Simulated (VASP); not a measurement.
# I (C2/m) in VASP: a series of runs, part 2 of 2

VASP 6.6.1. Earlier steps stand in the parts before.

### 3 Single point, PBEsol

Contents of INCAR:

```
ALGO = Normal
EDIFF = 1E-6
ENCUT = 500
GGA = PS
GGA_COMPAT = False
ISIF = 2
ISMEAR = -1
LASPH = True
LCHARG = True
LELF = True
LREAL = False
LVHAR = True
LWAVE = False
NBANDS = 10
NELM = 120
PREC = Accurate
SIGMA = 0.15
```

Contents of KPOINTS:

```
k-points
0
Gamma
  8 8 11
```

Contents of POSCAR:

```
I
1.0
    2.5383470000     -3.7066250000      0.0000000000
    2.5383470000      3.7066250000      0.0000000000
   -1.6208750000      0.0000000000      2.3810980000
I
1
Direct
    0.5000000000      0.5000000000      0.5000000000
```

Potentials or basis: VASP PAW PBE potentials, release 64 (I).

Command:

```
cat potpaw_PBE.64/I/POTCAR > POTCAR
mpirun -np 1 vasp_std > vasp.out
```

OUTCAR:

```text
EDIFF = 1E-6
   ENCUT = 500
   GGA = PS
   ISIF = 2
   ISMEAR = -1
   LASPH = True
   LREAL = False
   NELM = 120
   PREC = Accurate

 ion  position               nearest neighbor table
   1  0.500  0.500  0.500-

  LATTYP: Found a base centered monoclinic cell.
 ALAT       =     5.0766940000
 B/A-ratio  =     1.4602514944
 C/A-ratio  =     0.5673825625
 COS(beta)  =    -0.5627202612

  Lattice vectors:

 A1 = (   2.5383470000,  -3.7066250000,   0.0000000000)
 A2 = (   2.5383470000,   3.7066250000,   0.0000000000)
 A3 = (  -1.6208750000,   0.0000000000,   2.3810980000)

Analysis of symmetry for initial positions (statically):
=====================================================================
 Subroutine PRICEL returns:
 Original cell was already a primitive cell.

 Routine SETGRP: Setting up the symmetry group for a
 base centered monoclinic supercell.

 Subroutine GETGRP returns: Found  4 space group operations
 (whereof  4 operations were pure point group operations)
 out of a pool of  4 trial point group operations.

The static configuration has the point symmetry C_2h.

Analysis of symmetry for dynamics (positions and initial velocities):
=====================================================================
 Subroutine PRICEL returns:
 Original cell was already a primitive cell.

 Routine SETGRP: Setting up the symmetry group for a
 base centered monoclinic supercell.

 Subroutine GETGRP returns: Found  4 space group operations
 (whereof  4 operations were pure point group operations)
 out of a pool of  4 trial point group operations.

The dynamic configuration has the point symmetry C_2h.

 Subroutine INISYM returns: Found  4 space group operations
 (whereof  4 operations are pure point group operations),
 and found     1 'primitive' translations

----------------------------------------------------------------------------------------

                                     Primitive cell

[... 112 lines left out ...]
   LORBIT       =      0    0 simple, 1 ext, 2 COOP (PROOUT), +10 PAW based schemes
   GGA     = PS    functional components
   LHFCALC =     F    Hartree Fock is set to
   AEXX    =    0.0000 exact exchange contribution
   IVDW    =     0    specifies the selected vdW correction
   LEPSILON=     F    determine dielectric tensor
   LRPA    =     F    only Hartree local field effects (RPA)
 non-spin polarized calculation
  energy-cutoff  :      500.00
  volume of cell :       44.81
 maximum number of plane-waves:      1158
 NGX is ok and might be reduce to    36

 number of electron       7.0000000 magnetization

 Free energy of the ion-electron system (eV)
  ---------------------------------------------------
  ext. energy  EPLUGINS =         0.00000000
  ---------------------------------------------------
  free energy    TOTEN  =        -1.65084734 eV

  energy without entropy =       -1.58383068  energy(sigma->0) =       -1.61733901

 E-fermi :   2.1086     XC(G=0):  -7.9405

 val. band max:        2.0726981949   @ k =  -0.1250  -0.2500   0.3636
 cond. band min:       2.1582858915   @ k =   0.3750   0.3750   0.1818
 fundamental gap:      0.0855876965
 Fermi energy:         2.1085888760

 k-point     1 :       0.0000    0.0000    0.0000
  band No.  band energies     occupation
      1     -11.5350      2.00000
      2       0.4999      1.99996
      3       0.5381      1.99994
      4       6.0407      0.00000
      5       6.2356      0.00000
      6       9.8306      0.00000
      7      10.1302      0.00000
      8      12.6032      0.00000
      9      12.7555      0.00000
     10      17.7867      0.00000
[... 287 lines left out ...]
 k-point    24 :       0.2500   -0.0000    0.0909
  band No.  band energies     occupation
      1     -11.1990      2.00000
      2      -0.9434      2.00000
      3       0.2553      1.99999
      4       4.8003      0.00000
      5       7.5583      0.00000
      6      10.2074      0.00000
      7      12.5189      0.00000
      8      14.1408      0.00000
      9      15.3780      0.00000
     10      16.3355      0.00000

 [... further k-points ...]

------------------------ aborting loop because EDIFF is reached ----------------------------------------

  FORCE on cell =-STRESS in cart. coord.  units (eV):
  Direction    XX          YY          ZZ          XY          YZ          ZX
  --------------------------------------------------------------------------------------
  -------------------------------------------------------------------------------------
  Total       -0.0379518     -0.0901479      0.1470024      0.0000000      0.0000000     -0.2379734
  in kB       -1.3570813     -3.2235108      5.2565173      0.0000000      0.0000000     -8.5094617
  external PRESSURE =       0.2253084 kB  Pullay stress =       0.0000000 kB

 VOLUME and BASIS-vectors are now :
 -----------------------------------------------------------------------------
  energy-cutoff  :      500.00
  volume of cell :       44.81
      direct lattice vectors                 reciprocal lattice vectors
     2.538347000 -3.706625000  0.000000000     0.196978585 -0.134893603  0.134088418
     2.538347000  3.706625000  0.000000000     0.196978585  0.134893603  0.134088418
    -1.620875000  0.000000000  2.381098000     0.000000000  0.000000000  0.419974314

 POSITION                                       TOTAL-FORCE (eV/Angst)
 -----------------------------------------------------------------------------------
      1.72791      0.00000      1.19055        -0.000000      0.000000      0.000000
 -----------------------------------------------------------------------------------
    total drift:                                0.000000      0.000000      0.000000

  FREE ENERGIE OF THE ION-ELECTRON SYSTEM (eV)
  ---------------------------------------------------
  free  energy   TOTEN  =        -1.6508473394 eV

  energy  without entropy=       -1.5838306778  energy(sigma->0) =       -1.61733901
```

OSZICAR:

```text
N       E                     dE             d eps       ncg     rms          rms(c)
DAV:   1     0.290102709707E+02    0.29010E+02   -0.25326E+03  4028   0.486E+02
DAV:   2    -0.351761333136E+00   -0.29362E+02   -0.28499E+02  5034   0.859E+01
DAV:   3    -0.169623768532E+01   -0.13445E+01   -0.13359E+01  4968   0.224E+01
DAV:   4    -0.171483621325E+01   -0.18599E-01   -0.18597E-01  5214   0.299E+00
DAV:   5    -0.171518656262E+01   -0.35035E-03   -0.35035E-03  5048   0.364E-01    0.442E+00
DAV:   6    -0.166380073868E+01    0.51386E-01   -0.44692E-02  4534   0.972E-01    0.300E+00
DAV:   7    -0.165232205399E+01    0.11479E-01   -0.61908E-02  4486   0.118E+00    0.630E-01
DAV:   8    -0.165128386036E+01    0.10382E-02   -0.11017E-02  4300   0.524E-01    0.227E-01
DAV:   9    -0.165084239668E+01    0.44146E-03   -0.10803E-03  4458   0.166E-01    0.256E-02
DAV:  10    -0.165084929974E+01   -0.69031E-05   -0.41637E-05  4966   0.424E-02    0.364E-02
DAV:  11    -0.165084750212E+01    0.17976E-05   -0.10760E-05  4558   0.159E-02    0.787E-03
DAV:  12    -0.165084733936E+01    0.16276E-06   -0.52393E-07  2622   0.448E-03
   1 F= -.16508473E+01 E0= -.16173390E+01  d E =-.670167E-01
```

Wall time 90 s (1 thread of Intel Xeon 8481C, shared host); peak memory 0.23 GiB.

Results:

```
Free energy            : -1.6508 eV
Pressure               : 0.0 GPa
Band gap on the k mesh : zero (an odd number of electrons rules out a gap without spin polarisation)
```

Stress tensor (GPa, compression positive):
```
-0.14  0.00 -0.85
 0.00 -0.32  0.00
-0.85  0.00  0.53
```

Caveat: the PAW data sets were made with another functional, which shifts forces and pressure a little; spin-orbit coupling is left out, which moves the levels of the heavy elements; an odd number of electrons without spin polarisation forces a metal; a magnetic or distorted state may lie lower.

The gap in the log of VASP goes by the Fermi energy; the results here count the filled bands.